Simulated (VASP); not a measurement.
Ir:

```xyz
1
Lattice="0.0000 1.9381 1.9381 1.9381 0.0000 1.9381 1.9381 1.9381 0.0000" Properties=species:S:1:pos:R:3 pbc="T T T"
Ir    0.0000    0.0000    0.0000
```

Base run:

```yaml
Program: VASP 6.6.1
Functional: PBE
Potentials_or_basis: VASP PAW PBE potentials, release 64 (Ir)
Cutoff: 500 eV
k_mesh: 8 × 8 × 8
Occupations: gaussian, width 0.05 eV
Spin: no spin polarisation
```

Its results: band gap on the k mesh zero (an odd number of electrons rules out a gap without spin polarisation); pressure 0.3 GPa.

Task: The run is repeated on the same cell with these changes: functional from PBE to r2SCAN; cutoff from 500 eV to 550 eV; k mesh from 8 × 8 × 8 to 20 × 20 × 20. What comes out?

Result: Band gap on the k mesh zero (an odd number of electrons rules out a gap without spin polarisation); pressure -6.7 GPa.

Several settings changed at once.

Caveats: spin-orbit coupling is left out, which moves the levels of the heavy elements; the cell stands under tension (at least some runs); the PAW data sets were made with another functional, which shifts forces and pressure a little (at least some runs).

Wall-clock times: PBE single point, 3.1 s; r2SCAN single point, 97 s. They ran on one MPI rank of Intel Xeon 8481C. Launch command: `mpirun -np 1 vasp_std > vasp.out`. The times give a sense of scale, and aren't a controlled comparison. The hosts were shared, so the times are rough.
